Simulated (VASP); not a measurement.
# Pt (Im-3m) in VASP: notebook, part 2 of 2

VASP 6.6.1.

## Step 3: Relaxation of cell and atoms, PBEsol, target pressure 120 GPa, at which the enthalpy is minimised

This run uses another cell than the first one, of 12.00 Å³/atom.

Input file INCAR:

```
SYSTEM = Pt
  PREC = Accurate
  ENCUT = 500
  EDIFF = 1E-7
  ISMEAR = -1
  SIGMA = 0.05
  LREAL = .FALSE.
  LASPH = .TRUE.
  NELM = 120
  ALGO = Normal
  ISIF = 3
  LWAVE = .FALSE.
  LCHARG = .FALSE.
  GGA = PS
  IBRION = 2
  NSW = 60
  EDIFFG = -0.005
  PSTRESS = 1200.0
  GGA_COMPAT = .FALSE.
  NELMIN = 4
```

Input file KPOINTS:

```
Automatic mesh
0
G
  19 19 19
  0 0 0
```

Input file POSCAR:

```
Pt
1.0
   -1.4422604058      1.4422604058      1.4422604058
    1.4422604058     -1.4422604058      1.4422604058
    1.4422604058      1.4422604058     -1.4422604058
Pt
1
Direct
    0.0000000000      0.0000000000      0.0000000000
```

Potentials or basis: VASP PAW PBE potentials, release 64 (Pt).

Run with:

```bash
$ cat potpaw_PBE.64/Pt/POTCAR > POTCAR
$ mpirun -np 1 vasp_std > vasp.out
```

OUTCAR:

```text
SYSTEM = Pt
   PREC = Accurate
   ENCUT = 500
   EDIFF = 1E-7
   ISMEAR = -1
   LREAL = .FALSE.
   LASPH = .TRUE.
   NELM = 120
   ISIF = 3
   GGA = PS
   IBRION = 2
   NSW = 60
   EDIFFG = -0.005
   PSTRESS = 1200.0
   NELMIN = 4

 ion  position               nearest neighbor table
   1  0.000  0.000  0.000-

  LATTYP: Found a body centered cubic cell.
 ALAT       =     2.8845208116

  Lattice vectors:

 A1 = (  -1.4422604058,   1.4422604058,   1.4422604058)
 A2 = (   1.4422604058,  -1.4422604058,   1.4422604058)
 A3 = (   1.4422604058,   1.4422604058,  -1.4422604058)

Analysis of symmetry for initial positions (statically):
=====================================================================
 Subroutine PRICEL returns:
 Original cell was already a primitive cell.

 Routine SETGRP: Setting up the symmetry group for a
 body centered cubic supercell.

 Subroutine GETGRP returns: Found 48 space group operations
 (whereof 48 operations were pure point group operations)
 out of a pool of 48 trial point group operations.

The static configuration has the point symmetry O_h .

Analysis of symmetry for dynamics (positions and initial velocities):
=====================================================================
 Subroutine PRICEL returns:
 Original cell was already a primitive cell.

 Routine SETGRP: Setting up the symmetry group for a
 body centered cubic supercell.

 Subroutine GETGRP returns: Found 48 space group operations
 (whereof 48 operations were pure point group operations)
 out of a pool of 48 trial point group operations.

The dynamic configuration has the point symmetry O_h .

 Subroutine INISYM returns: Found 48 space group operations
 (whereof 48 operations are pure point group operations),
 and found     1 'primitive' translations

----------------------------------------------------------------------------------------

                                     Primitive cell

  volume of cell :      12.0003

  direct lattice vectors                    reciprocal lattice vectors
    -1.442260406  1.442260406  1.442260406     0.000000000  0.346678033  0.346678033
     1.442260406 -1.442260406  1.442260406     0.346678033  0.000000000  0.346678033
     1.442260406  1.442260406 -1.442260406     0.346678033  0.346678033  0.000000000

  length of vectors
     2.498068301  2.498068301  2.498068301     0.490276775  0.490276775  0.490276775

  position of ions in fractional coordinates (direct lattice)
     0.000000000  0.000000000  0.000000000

  ion indices of the primitive-cell ions
   primitive index   ion index
                 1           1

----------------------------------------------------------------------------------------

 KPOINTS: Automatic mesh

Automatic generation of k-mesh.
 Grid dimensions read from file:
 generate k-points for:   19   19   19
[... 26 lines left out ...]
  0.263158  0.000000  0.000000     12.000000
[... 16 lines left out ...]
  0.263158  0.105263 -0.000000     48.000000
  0.315789  0.105263  0.000000     48.000000
 [... further k-points ...]
   k-points           NKPTS =    220   k-points in BZ     NKDIM =    220   number of bands    NBANDS=      9
   number of dos      NEDOS =    301   number of ions     NIONS =      1
   total plane-waves  NPLWV =   5832
   dimension x,y,z NGX =    18 NGY =   18 NGZ =   18
   dimension x,y,z NGXF=    36 NGYF=   36 NGZF=   36
   ions per type =               1
   NGX,Y,Z   is equivalent  to a cutoff of  11.98, 11.98, 11.98 a.u.
   NGXF,Y,Z  is equivalent  to a cutoff of  23.96, 23.96, 23.96 a.u.
 SYSTEM =  Pt
   PREC   = accura    normal or accurate (medium, high low for compatibility)
   ISTART =      0    job   : 0-new  1-cont  2-samecut
   ICHARG =      2    charge: 1-file 2-atom 10-const
   ISPIN  =      1    spin polarized calculation?
   LNONCOLLINEAR =      F non collinear calculations
   LSORBIT =      F    spin-orbit coupling
   LASPH  =      T    aspherical Exc in radial PAW
   ENCUT  =  500.0 eV  36.75 Ry    6.06 a.u.   4.55  4.55  4.55*2*pi/ulx,y,z
   NELM   =    120;   NELMIN=  4; NELMDL= -5     # of ELM steps
   EDIFF  = 0.1E-06   stopping-criterion for ELM
   LREAL  =      F    real-space projection
   EDIFFG = -.5E-02   stopping-criterion for IOM
   NSW    =     60    number of steps for IOM
   IBRION =      2    ionic relax: 0-MD 1-quasi-New 2-CG
   NFREE  =      1    steps in history (QN), initial steepest desc. (CG)
   ISIF   =      3    stress and relaxation
   ISYM   =      2    0-nonsym 1-usesym 2-fastsym
   POTIM  = 0.5000    time-step for ionic-motion
   TEBEG  =    0.0;   TEEND  =   0.0 temperature during run
   PSTRESS= 1200.0 pullay stress
   NELECT =      10.0000    total number of electrons
   NUPDOWN=      -1.0000    fix difference up-down
   EMIN   =  10.00;   EMAX   =-10.00  energy-range for DOS
   EFERMI =   0.00;   METHOD = LEGACY
   ISMEAR =    -1;   SIGMA  =   0.05  broadening in eV -4-tet -1-fermi 0-gaus
   EFERMI_NEDOS =   21; number of points for ismear=-14 and -15
   IALGO  =     38    algorithm
   IMIX   =      4    mixing-type and parameters
     AMIX     =   0.40;   BMIX     =  1.00
     AMIX_MAG =   1.60;   BMIX_MAG =  1.00
  volume/ion in A,a.u.               =      12.00        80.98
  Fermi-wavevector in a.u.,A,eV,Ry     =   1.540557  2.911231 32.290930  2.373316
  Thomas-Fermi vector in A             =   2.646627
   LORBIT       =      0    0 simple, 1 ext, 2 COOP (PROOUT), +10 PAW based schemes
   GGA     = PS    functional components
   LHFCALC =     F    Hartree Fock is set to
   AEXX    =    0.0000 exact exchange contribution
   IVDW    =     0    specifies the selected vdW correction
   LEPSILON=     F    determine dielectric tensor
   LRPA    =     F    only Hartree local field effects (RPA)
 conjugate gradient relaxation of ions
 non-spin polarized calculation
  energy-cutoff  :      500.00
  volume of cell :       12.00
 maximum number of plane-waves:       321
   NGX =  9   NGY =  9   NGZ =  9

--------------------------------------- Ionic step        1  -------------------------------------------

 number of electron      10.0000003 magnetization

 Free energy of the ion-electron system (eV)
  ---------------------------------------------------
  ext. energy  EPLUGINS =         0.00000000
  ---------------------------------------------------
  free energy    TOTEN  =        -5.89005469 eV

  energy without entropy =       -5.88142012  energy(sigma->0) =       -5.88573740

------------------------ aborting loop because EDIFF is reached ----------------------------------------

  FORCE on cell =-STRESS in cart. coord.  units (eV):
  Direction    XX          YY          ZZ          XY          YZ          ZX
  --------------------------------------------------------------------------------------
  -------------------------------------------------------------------------------------
  Total        9.1639084      9.1639084      9.1639084      0.0000000      0.0000000     -0.0000000
  in kB     1223.4896109   1223.4896109   1223.4896109      0.0000000      0.0000000     -0.0000000
  external PRESSURE =      23.4896109 kB  Pullay stress =    1200.0000000 kB
[... 61 lines left out ...]
--------------------------------------- Ionic step        3  -------------------------------------------

 number of electron      10.0000003 magnetization

 Free energy of the ion-electron system (eV)
  ---------------------------------------------------
  ext. energy  EPLUGINS =         0.00000000
  ---------------------------------------------------
  free energy    TOTEN  =        -5.91607042 eV

  energy without entropy =       -5.90739833  energy(sigma->0) =       -5.91173438

 E-fermi :  15.6281     XC(G=0): -14.9847

 val. band max:       15.6154548099   @ k =  -0.4211  -0.4211   0.2105
 cond. band min:      15.6379610072   @ k =  -0.4737  -0.4737   0.3684
 fundamental gap:      0.0225061973
 Fermi energy:        15.6281217437

 k-point     1 :       0.0000    0.0000    0.0000
  band No.  band energies     occupation
      1       2.9303      2.00000
      2      10.3617      2.00000
      3      10.3617      2.00000
      4      10.3617      2.00000
      5      14.0643      2.00000
      6      14.0643      2.00000
      7      32.2543      0.00000
      8      32.2543      0.00000
      9      32.2543      0.00000
[... 265 lines left out ...]
 k-point    24 :       0.3158    0.1053    0.0000
  band No.  band energies     occupation
      1       6.4994      2.00000
      2       8.5778      2.00000
      3      11.3596      2.00000
      4      13.6500      2.00000
      5      14.7413      2.00000
      6      16.8115      0.00000
      7      27.7888      0.00000
      8      30.3146      0.00000
      9      35.1501      0.00000

 [... further k-points ...]

------------------------ aborting loop because EDIFF is reached ----------------------------------------

  FORCE on cell =-STRESS in cart. coord.  units (eV):
  Direction    XX          YY          ZZ          XY          YZ          ZX
  --------------------------------------------------------------------------------------
  -------------------------------------------------------------------------------------
  Total        9.0125265      9.0125265      9.0125265     -0.0000000      0.0000000     -0.0000000
  in kB     1199.8383266   1199.8383266   1199.8383266     -0.0000000      0.0000000     -0.0000000
  external PRESSURE =      -0.1616734 kB  Pullay stress =    1200.0000000 kB
[... 20 lines left out ...]
  energy  without entropy=       -5.9073983313  energy(sigma->0) =       -5.91173438

  enthalpy is  TOTEN    =         3.0976704642 eV   P V=        9.0137408859

 reached required accuracy - stopping structural energy minimisation
```

OSZICAR:

```text
N       E                     dE             d eps       ncg     rms          rms(c)
DAV:   1     0.359628670807E+02    0.35963E+02   -0.56482E+03  4162   0.103E+03
DAV:   2    -0.589242389101E+01   -0.41855E+02   -0.40254E+02  4248   0.193E+02
DAV:   3    -0.625948268330E+01   -0.36706E+00   -0.36617E+00  4506   0.183E+01
DAV:   4    -0.626062089389E+01   -0.11382E-02   -0.11381E-02  4376   0.109E+00
[... 20 lines left out ...]
DAV:   3    -0.591596626452E+01    0.35528E-02   -0.15402E-02  4103   0.114E+00    0.262E-01
DAV:   4    -0.591607704202E+01   -0.11078E-03   -0.52681E-04  4993   0.189E-01    0.273E-02
DAV:   5    -0.591606935921E+01    0.76828E-05   -0.85937E-06  4113   0.309E-02    0.765E-03
DAV:   6    -0.591607040828E+01   -0.10491E-05   -0.24726E-07  4882   0.393E-03    0.471E-04
DAV:   7    -0.591607042163E+01   -0.13350E-07   -0.69516E-09  2112   0.878E-04
   3 F= 0.30976705E+01 E0= 0.31020065E+01  d E =-.246588E-03
```

Run time: 38 s. Hardware: 1 thread of Intel Xeon 8481C, shared host; peak memory 0.15 GiB.

Results:

| Quantity | Value |
| --- | --- |
| Free energy | -5.9161 eV |
| Relaxed volume | 12.03 Å³/atom |
| Relaxed cell | a = 2.500 Å, b = 2.500 Å, c = 2.500 Å, α = 109.47°, β = 109.47°, γ = 109.47° |
| Space group after relaxing (to 0.1 Å) | Im-3m (No. 229) |
| Energy change on relaxing (the run minimises the enthalpy) | -26.0 meV/atom |
| Ionic steps | 3 |
| Pressure after relaxing | 120.0 GPa |
| Band gap on the k mesh | zero (bands 5 and 6 overlap by 3.42 eV) |

The path:
```tsv
step	energy change (eV)	largest force (eV/Å)	pressure (GPa)	volume (Å³)
1	0.0000	0.0000	122.35	12.00
2	-0.2156	0.0000	102.30	12.31
3	-0.0260	0.0000	119.98	12.03
```

Final structure:
```xyz
1
Lattice="-1.4436 1.4436 1.4436 1.4436 -1.4436 1.4436 1.4436 1.4436 -1.4436" Properties=species:S:1:pos:R:3 pbc="T T T"
Pt    0.0000    0.0000    0.0000
```

Levels at points of the mesh, in eV from the Fermi level:
| k point | band 1 | band 2 | band 3 | band 4 | band 5 | band 6 | band 7 | band 8 | band 9 |
| --- | --- | --- | --- | --- | --- | --- | --- | --- | --- |
| (0.00, 0.00, 0.00) | -12.70 | -5.27 | -5.27 | -5.27 | -1.56 | -1.56 | 16.63 | 16.63 | 16.63 |

Caveat: the cell is relaxed towards a set pressure, so the run minimises the enthalpy, not the energy; the PAW data sets were made with another functional, which shifts forces and pressure a little; spin-orbit coupling is left out, which moves the levels of the heavy elements.

The gap in the log of VASP goes by the Fermi energy; the results here count the filled bands.